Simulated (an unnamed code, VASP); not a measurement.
**HgTe: VASP beside the unnamed code**

```
CELL_PARAMETERS angstrom
0.00000 3.28916 3.28916
3.28916 0.00000 3.28916
3.28916 3.28916 0.00000
ATOMIC_POSITIONS crystal
Hg 0.00000 0.00000 0.00000
Te 0.25000 0.25000 0.25000
```

Alike in both runs: task single point; functional HSE06; k mesh 4 × 4 × 4; occupations fermi-dirac, width 0.02 eV; no spin polarisation.

|  | VASP | unnamed code |
| --- | --- | --- |
| version | VASP 6.6.1 | unnamed code |
| potentials or method | VASP PAW PBE potentials, release 64 (Hg, Te) | plane waves, PAW |
| plane-wave cutoff (eV) | 520 | 420 |
| valence electrons in the cell | 18 | 36 |

```tsv
	VASP	unnamed code	unnamed code less VASP
pressure (GPa)	0.1	0.1	+0.07
```

VASP's potentials hold 18 valence electrons a cell and the unnamed code's 36, so a difference there can come from the potentials and not from the codes. The unnamed code's warnings: filled band counts differ across k points, stress exchange threshold loose, stress scf threshold loose.

The k mesh is coarse, so the values compare programs but aren't converged. Neither program's run includes spin-orbit coupling.
